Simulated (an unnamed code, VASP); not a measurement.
## Li2Se: VASP beside the unnamed code

Contents of INCAR:

```
PREC = Accurate
ENCUT = 750
EDIFF = 1E-6
ISMEAR = -1
SIGMA = 0.05
LREAL = False
LASPH = True
NELM = 120
ALGO = Normal
ISIF = 2
LWAVE = False
LCHARG = False
GGA = PE
NBANDS = 13
GGA_COMPAT = False
```

File KPOINTS:

```
Automatic mesh
0
Gamma
  8 8 8
```

The input POSCAR:

```
Li2Se
1.0
    0.0000000000      3.0025000000      3.0025000000
    3.0025000000      0.0000000000      3.0025000000
    3.0025000000      3.0025000000      0.0000000000
Se Li
1 2
Direct
    0.0000000000      0.0000000000      0.0000000000
    0.7500000000      0.7500000000      0.7500000000
    0.2500000000      0.2500000000      0.2500000000
```

File input.yaml:

```yaml
crystal:
  lattice:
    - [0.0, 3.0025, 3.0025]
    - [3.0025, 0.0, 3.0025]
    - [3.0025, 3.0025, 0.0]
  atoms:
    - { symbol: Se, position: [0.0, 0.0, 0.0] }
    - { symbol: Li, position: [0.75, 0.75, 0.75] }
    - { symbol: Li, position: [0.25, 0.25, 0.25] }
kpoints:
  mp_grid: { grid: [8, 8, 8] }
scf:
  occupations: { method: fermi_dirac, width: 0.05 }
hamiltonian:
  xc: pbe
  pseudopotentials: { kind: all_electron, lapw: { basis_error: 0.001 } }
output:
  forces: true
  stress: true
  eigenvalues: true
```

Alike in both runs: task single point; functional PBE; k mesh 8 × 8 × 8; occupations fermi-dirac, width 0.05 eV; no spin polarisation.

|  | VASP | unnamed code |
| --- | --- | --- |
| version | VASP 6.6.1 | unnamed code |
| potentials or method | VASP PAW PBE potentials, release 64 (Se, Li_sv), cutoff 750 eV | all-electron LAPW, scalar-relativistic |

|  | VASP | unnamed code | unnamed code less VASP |
| --- | --- | --- | --- |
| gap on the k mesh at the Fermi level (eV) | 2.97 | 2.98 | +0.005 |
| least direct gap on the mesh (eV) | 3.38 | 3.38 | -0.005 |
| pressure (GPa) | 0.0 | 0.0 | +0.07 |

The unnamed code ran all-electron here, and VASP with PAW potentials.

How long it took:

- unnamed code: 2.7 s of wall time on 2 threads of an Arm Neoverse V1, started by `dft run input.yaml --threads 2 --pin off --max-ram 6144MiB --backend cpu --events-out ev --progress --plain --runs-dir out`.

Each run was timed once on a shared host, so it is rough. A run may also have computed things that aren't shown. The unnamed code was a development build.
